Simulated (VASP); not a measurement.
Runs of VASP 6.6.1 on ZrO2. The structure is that of space group I4/mmm (No. 139), or close to it. The cells are those of the table. 

```csv
cell,gap on the mesh (eV),pressure (GPa)
"a = 3.859, b = 3.859, c = 4.118 Å, angles 57.8, 57.8, 64.5°, 3 atoms",1.16,-38.2
"a = 3.386, b = 3.386, c = 3.178 Å, angles 62.0, 62.0, 56.0°, 3 atoms",1.89,101.0
"a = 3.449, b = 3.449, c = 3.312 Å, angles 61.3, 61.3, 57.4°, 3 atoms",(a),55.8
"a = 3.649, b = 3.649, c = 3.715 Å, angles 59.4, 59.4, 61.2°, 3 atoms",(b),(d)
"a = 3.323, b = 3.323, c = 3.044 Å, angles 62.7, 62.7, 54.5°, 3 atoms",0.90,163.4
"a = 3.718, b = 3.718, c = 3.850 Å, angles 58.8, 58.8, 62.4°, 3 atoms",2.13,-26.8
"a = 3.823, b = 3.823, c = 4.051 Å, angles 58.0, 58.0, 64.0°, 3 atoms",1.39,(c)
"a = 3.788, b = 3.788, c = 3.984 Å, angles 58.3, 58.3, 63.5°, 3 atoms",1.62,-33.9
```

Alike in all rows: task single point; level PBEsol; potentials or basis VASP PAW PBE potentials, release 64 (Zr_sv, O); no spin polarisation; k mesh 8 × 8 × 8; cutoff (eV) 600; smearing gaussian 0.05 eV.

Question: Fill in the values left out.

Answer: (a) 2.62; (b) 2.70; (c) -36.3; (d) -15.8.

Caveats: the PAW data sets were made with another functional, which shifts forces and pressure a little; the stress differs along the axes, from -52 to -11 GPa (at least some runs); the stress differs along the axes, from 54 to 125 GPa (at least some runs); the stress differs along the axes, from 28 to 70 GPa (at least some runs); the stress differs along the axes, from -21 to -6 GPa (at least some runs); the stress differs along the axes, from 93 to 199 GPa (at least some runs); the stress differs along the axes, from -35 to -9 GPa (at least some runs).

A k mesh can miss the band edges, and the runs leave out spin-orbit coupling on Zr.

Run times: 8 timed runs behind this (PBEsol single point; inputs of 3 atoms) took 30 to 57 s of wall time each (median 40 s), on one MPI rank of AMD EPYC 7R13 (Zen 3). Launch command: `mpirun -np 1 vasp_std > vasp.out`. The hosts were shared with other jobs.
